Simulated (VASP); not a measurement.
# MgSe (F-43m) in VASP: single point with PBEsol

Aim: the single point of MgSe with PBEsol.

Everything below comes from runs of VASP 6.6.1. Logs are shortened: lines on timing, memory, paths and dates and some standing lists are left out, and cuts for length are marked.

**1. The cell of the first run**

It takes space group F-43m (No. 216, cubic). Conventional cell: a = 5.937 Å, b = 5.937 Å, c = 5.937 Å, α = 90.00°, β = 90.00°, γ = 90.00°. Within 3.4 Å of Mg (site symmetry -43m) lie 4 Se at 2.57 Å. Within 3.4 Å of Se (site symmetry -43m) lie 4 Mg at 2.57 Å.

**2. Single point, PBEsol**

The input, INCAR:

```
  ALGO = Normal
  EDIFF = 1E-6
  ENCUT = 600
  GGA = PS
  GGA_COMPAT = False
  ISIF = 2
  ISMEAR = 0
  LASPH = True
  LCHARG = True
  LELF = True
  LREAL = False
  LVHAR = True
  LWAVE = False
  NBANDS = 16
  NELM = 120
  PREC = Accurate
  SIGMA = 0.1
```

The input, KPOINTS:

```
k-points
0
Gamma
  4 4 4
```

The input, POSCAR:

```
MgSe
1.0
    4.1979968732      0.0000000000      0.0000000000
    0.0000000000      5.9368641383      0.0000000000
    0.0000000000      0.0000000000      4.1979968432
Mg Se
2 2
Direct
    0.0000000000      0.0000000000      0.0000000000
    0.5000000000      0.5000000000      0.4999899000
    0.5000000000      0.2500000000      0.0000000000
    0.0000000000      0.7500000000      0.4999899000
```

Potentials or basis: VASP PAW PBE potentials, release 64 (Mg, Se).

Started as:

```
> cat potpaw_PBE.64/Mg/POTCAR potpaw_PBE.64/Se/POTCAR > POTCAR
> mpirun -np 1 vasp_std > vasp.out
```

OUTCAR:

```text
EDIFF = 1E-6
   ENCUT = 600
   GGA = PS
   ISIF = 2
   ISMEAR = 0
   LASPH = True
   LREAL = False
   NELM = 120
   PREC = Accurate

 ion  position               nearest neighbor table
   1  0.000  0.000  0.000-   4 2.57   3 2.57   3 2.57   4 2.57
   2  0.500  0.500  0.500-   3 2.57   4 2.57   4 2.57   3 2.57
   3  0.500  0.250  0.000-   2 2.57   1 2.57   1 2.57   2 2.57
   4  0.000  0.750  0.500-   1 2.57   2 2.57   2 2.57   1 2.57

  LATTYP: Found a simple tetragonal cell.
 ALAT       =     4.1979968732
 C/A-ratio  =     1.4142135684

  Lattice vectors:

 A1 = (  -4.1979968732,   0.0000000000,   0.0000000000)
 A2 = (   0.0000000000,   0.0000000000,   4.1979968432)
 A3 = (   0.0000000000,   5.9368641383,   0.0000000000)

Analysis of symmetry for initial positions (statically):
=====================================================================
 Subroutine PRICEL returns:
 Original cell was already a primitive cell.

 Routine SETGRP: Setting up the symmetry group for a
 simple tetragonal supercell.

 Subroutine GETGRP returns: Found  4 space group operations
 (whereof  2 operations were pure point group operations)
 out of a pool of 16 trial point group operations.

The static configuration has the point symmetry C_1h.
 The point group associated with its full space group is C_2v.

Analysis of symmetry for dynamics (positions and initial velocities):
=====================================================================
 Subroutine PRICEL returns:
 Original cell was already a primitive cell.

 Routine SETGRP: Setting up the symmetry group for a
 simple tetragonal supercell.

 Subroutine GETGRP returns: Found  4 space group operations
 (whereof  2 operations were pure point group operations)
 out of a pool of 16 trial point group operations.

The dynamic configuration has the point symmetry C_1h.
 The point group associated with its full space group is C_2v.

 Subroutine INISYM returns: Found  4 space group operations
 (whereof  2 operations are pure point group operations),
 and found     1 'primitive' translations

----------------------------------------------------------------------------------------

                                     Primitive cell

  volume of cell :     104.6264

  direct lattice vectors                    reciprocal lattice vectors
     4.197996873  0.000000000  0.000000000     0.238208848  0.000000000  0.000000000
     0.000000000  5.936864138  0.000000000     0.000000000  0.168439091  0.000000000
     0.000000000  0.000000000  4.197996843     0.000000000  0.000000000  0.238208850

  length of vectors
     4.197996873  5.936864138  4.197996843     0.238208848  0.168439091  0.238208850

  position of ions in fractional coordinates (direct lattice)
     0.000000000  0.000000000  0.000000000
     0.500000000  0.500000000  0.499989900
     0.500000000  0.250000000  0.000000000
     0.000000000  0.750000000  0.499989900

  ion indices of the primitive-cell ions
   primitive index   ion index
                 1           1
                 2           2
                 3           3
                 4           4

----------------------------------------------------------------------------------------

 KPOINTS: k-points

Automatic generation of k-mesh.
 Grid dimensions read from file:
 generate k-points for:    4    4    4

 Generating k-lattice:

  Cartesian coordinates                     Fractional coordinates (reciprocal lattice)
     0.059552212  0.000000000  0.000000000     0.250000000  0.000000000  0.000000000
     0.000000000  0.042109773  0.000000000     0.000000000  0.250000000  0.000000000
     0.000000000  0.000000000  0.059552212     0.000000000  0.000000000  0.250000000

  Length of vectors
     0.059552212  0.042109773  0.059552212

  Shift w.r.t. Gamma in fractional coordinates (k-lattice)
     0.000000000  0.000000000  0.000000000

 Subroutine IBZKPT returns following result:
 ===========================================

 Found     27 irreducible k-points:

 Following reciprocal coordinates:
            Coordinates               Weight
  0.000000  0.000000  0.000000      1.000000
  0.250000  0.000000  0.000000      2.000000
  0.000000  0.000000 -0.250000      2.000000
  0.500000  0.000000  0.000000      1.000000
  0.000000  0.000000  0.500000      1.000000
  0.000000  0.250000  0.000000      2.000000
[... 16 lines left out ...]
  0.500000  0.500000  0.250000      2.000000
  0.250000  0.500000  0.500000      2.000000
 [... further k-points ...]
   k-points           NKPTS =     27   k-points in BZ     NKDIM =     27   number of bands    NBANDS=     16
   number of dos      NEDOS =    301   number of ions     NIONS =      4
   total plane-waves  NPLWV =  62208
   dimension x,y,z NGX =    36 NGY =   48 NGZ =   36
   dimension x,y,z NGXF=    72 NGYF=   96 NGZF=   72
   ions per type =               2   2
   NGX,Y,Z   is equivalent  to a cutoff of  14.26, 13.44, 14.26 a.u.
   NGXF,Y,Z  is equivalent  to a cutoff of  28.51, 26.88, 28.51 a.u.
 SYSTEM =  unknown system
   PREC   = accura    normal or accurate (medium, high low for compatibility)
   ISTART =      0    job   : 0-new  1-cont  2-samecut
   ICHARG =      2    charge: 1-file 2-atom 10-const
   ISPIN  =      1    spin polarized calculation?
   LNONCOLLINEAR =      F non collinear calculations
   LSORBIT =      F    spin-orbit coupling
   LASPH  =      T    aspherical Exc in radial PAW
   ENCUT  =  600.0 eV  44.10 Ry    6.64 a.u.   8.38 11.86  8.38*2*pi/ulx,y,z
   NELM   =    120;   NELMIN=  2; NELMDL= -5     # of ELM steps
   EDIFF  = 0.1E-05   stopping-criterion for ELM
   LREAL  =      F    real-space projection
   EDIFFG = 0.1E-04   stopping-criterion for IOM
   NSW    =      0    number of steps for IOM
   IBRION =     -1    ionic relax: 0-MD 1-quasi-New 2-CG
   NFREE  =      0    steps in history (QN), initial steepest desc. (CG)
   ISIF   =      2    stress and relaxation
   ISYM   =      2    0-nonsym 1-usesym 2-fastsym
   POTIM  = 0.5000    time-step for ionic-motion
   TEBEG  =    0.0;   TEEND  =   0.0 temperature during run
   PSTRESS=    0.0 pullay stress
   NELECT =      16.0000    total number of electrons
   NUPDOWN=      -1.0000    fix difference up-down
   EMIN   =  10.00;   EMAX   =-10.00  energy-range for DOS
   EFERMI =   0.00;   METHOD = LEGACY
   ISMEAR =     0;   SIGMA  =   0.10  broadening in eV -4-tet -1-fermi 0-gaus
   EFERMI_NEDOS =   21; number of points for ismear=-14 and -15
   IALGO  =     38    algorithm
   IMIX   =      4    mixing-type and parameters
     AMIX     =   0.40;   BMIX     =  1.00
     AMIX_MAG =   1.60;   BMIX_MAG =  1.00
  volume/ion in A,a.u.               =      26.16       176.51
  Fermi-wavevector in a.u.,A,eV,Ry     =   0.875456  1.654372 10.427824  0.766423
  Thomas-Fermi vector in A             =   1.995129
   LORBIT       =      0    0 simple, 1 ext, 2 COOP (PROOUT), +10 PAW based schemes
   GGA     = PS    functional components
   LHFCALC =     F    Hartree Fock is set to
   AEXX    =    0.0000 exact exchange contribution
   IVDW    =     0    specifies the selected vdW correction
   LEPSILON=     F    determine dielectric tensor
   LRPA    =     F    only Hartree local field effects (RPA)
 non-spin polarized calculation
 Gauss-broadening in eV      SIGMA  =   0.10
  energy-cutoff  :      600.00
  volume of cell :      104.63
 maximum number of plane-waves:      3531
 NGX is ok and might be reduce to    36
   NGX = 17   NGY = 23   NGZ = 17

 number of electron      16.0000000 magnetization

 Free energy of the ion-electron system (eV)
  ---------------------------------------------------
  ext. energy  EPLUGINS =         0.00000000
  ---------------------------------------------------
  free energy    TOTEN  =       -15.99640169 eV

  energy without entropy =      -15.99640169  energy(sigma->0) =      -15.99640169

 E-fermi :   1.0677     XC(G=0):  -8.3711

 val. band max:        0.6155976830   @ k =   0.0000   0.0000   0.0000
 cond. band min:       3.1354081876   @ k =   0.0000   0.0000   0.0000
 fundamental gap:      2.5198105046
 Fermi energy:         1.0676635837

 k-point     1 :       0.0000    0.0000    0.0000
  band No.  band energies     occupation
      1     -11.0241      2.00000
      2     -10.2705      2.00000
      3      -2.3641      2.00000
      4      -0.5123      2.00000
      5      -0.5123      2.00000
      6       0.6147      2.00000
[... 8 lines left out ...]
     15      10.8709      0.00000
     16      10.8713      0.00000

 k-point     2 :       0.2500    0.0000    0.0000
  band No.  band energies     occupation
      1     -10.8367      2.00000
      2     -10.2823      2.00000
      3      -2.0552      2.00000
      4      -1.3642      2.00000
      5      -0.8406      2.00000
      6      -0.2805      2.00000
[... 8 lines left out ...]
     15       9.4090      0.00000
     16       9.6380      0.00000

 k-point     3 :       0.0000    0.0000   -0.2500
  band No.  band energies     occupation
      1     -10.8367      2.00000
      2     -10.2823      2.00000
      3      -2.0552      2.00000
      4      -1.3642      2.00000
      5      -0.8406      2.00000
      6      -0.2805      2.00000
[... 8 lines left out ...]
     15       9.4090      0.00000
     16       9.6380      0.00000

 k-point     4 :       0.5000    0.0000    0.0000
  band No.  band energies     occupation
      1     -10.4683      2.00000
      2     -10.4683      2.00000
      3      -1.9734      2.00000
      4      -1.9734      2.00000
      5      -0.8956      2.00000
      6      -0.8956      2.00000
[... 8 lines left out ...]
     15       8.5235      0.00000
     16       8.5235      0.00000
[... 324 lines left out ...]
 k-point    22 :       0.2500    0.5000    0.2500
  band No.  band energies     occupation
      1     -10.4683      2.00000
      2     -10.4683      2.00000
      3      -1.9738      2.00000
      4      -1.9738      2.00000
      5      -0.8948      2.00000
      6      -0.8948      2.00000
[... 8 lines left out ...]
     15       8.5234      0.00000
     16       8.5234      0.00000

 k-point    23 :       0.5000    0.5000    0.2500
  band No.  band energies     occupation
      1     -10.3627      2.00000
      2     -10.3627      2.00000
      3      -2.3131      2.00000
      4      -2.3131      2.00000
      5      -0.8020      2.00000
      6      -0.8020      2.00000
[... 8 lines left out ...]
     15       8.8768      0.00000
     16       8.8768      0.00000

 k-point    24 :       0.2500    0.5000    0.5000
  band No.  band energies     occupation
      1     -10.3627      2.00000
      2     -10.3627      2.00000
      3      -2.3131      2.00000
      4      -2.3131      2.00000
      5      -0.8020      2.00000
      6      -0.8020      2.00000
[... 8 lines left out ...]
     15       8.8768      0.00000
     16       8.8768      0.00000

 [... further k-points ...]

------------------------ aborting loop because EDIFF is reached ----------------------------------------

  FORCE on cell =-STRESS in cart. coord.  units (eV):
  Direction    XX          YY          ZZ          XY          YZ          ZX
  --------------------------------------------------------------------------------------
  -------------------------------------------------------------------------------------
  Total        0.0707495     -0.0476564      0.0707412      0.0000000      0.0000000      0.0000000
  in kB        1.0834094     -0.7297776      1.0832830      0.0000000      0.0000000      0.0000000
  external PRESSURE =       0.4789716 kB  Pullay stress =       0.0000000 kB

 VOLUME and BASIS-vectors are now :
 -----------------------------------------------------------------------------
  energy-cutoff  :      600.00
  volume of cell :      104.63
      direct lattice vectors                 reciprocal lattice vectors
     4.197996873  0.000000000  0.000000000     0.238208848  0.000000000  0.000000000
     0.000000000  5.936864138  0.000000000     0.000000000  0.168439091  0.000000000
     0.000000000  0.000000000  4.197996843     0.000000000  0.000000000  0.238208850

 POSITION                                       TOTAL-FORCE (eV/Angst)
 -----------------------------------------------------------------------------------
      0.00000      0.00000      0.00000         0.000000     -0.000000     -0.000193
      2.09900      2.96843      2.09896         0.000000     -0.000000      0.000193
      2.09900      1.48422      0.00000         0.000000      0.000000     -0.000223
      0.00000      4.45265      2.09896         0.000000      0.000000      0.000223
 -----------------------------------------------------------------------------------
    total drift:                                0.000000      0.000000      0.000000

  FREE ENERGIE OF THE ION-ELECTRON SYSTEM (eV)
  ---------------------------------------------------
  free  energy   TOTEN  =       -15.9964016901 eV

  energy  without entropy=      -15.9964016901  energy(sigma->0) =      -15.99640169
```

Wall time 80 s (1 thread of Intel Xeon 8259CL, shared host); peak memory 0.26 GiB.

Results:

- Free energy: -15.9964 eV
- Pressure: 0.0 GPa
- Band gap on the k mesh: 2.52 eV

Levels at points of the mesh, in eV from the valence-band top:
| k point | band 6 | band 7 | band 8 | band 9 | band 10 | band 11 |
| --- | --- | --- | --- | --- | --- | --- |
| (0.00, 0.00, 0.00) | 0.00 | 0.00 | 0.00 | 2.52 | 3.28 | 4.82 |
| (0.50, 0.00, 0.00) | -1.51 | -0.39 | -0.39 | 5.45 | 5.45 | 6.24 |
| (0.00, 0.00, 0.50) | -1.51 | -0.39 | -0.39 | 5.45 | 5.45 | 6.24 |
| (0.00, 0.50, 0.00) | -0.63 | -0.63 | -0.63 | 4.48 | 4.48 | 5.60 |
| (0.50, 0.50, 0.00) | -0.37 | -0.37 | -0.37 | 4.14 | 4.14 | 6.86 |
| (0.00, 0.50, 0.50) | -0.37 | -0.37 | -0.37 | 4.14 | 4.14 | 6.86 |
| (0.50, 0.00, 0.50) | -1.13 | -1.13 | -1.13 | 3.28 | 3.28 | 4.81 |
| (0.50, 0.50, 0.50) | -1.92 | -1.43 | -1.43 | 5.07 | 5.07 | 7.13 |

Caveat: the PAW data sets were made with another functional, which shifts forces and pressure a little.
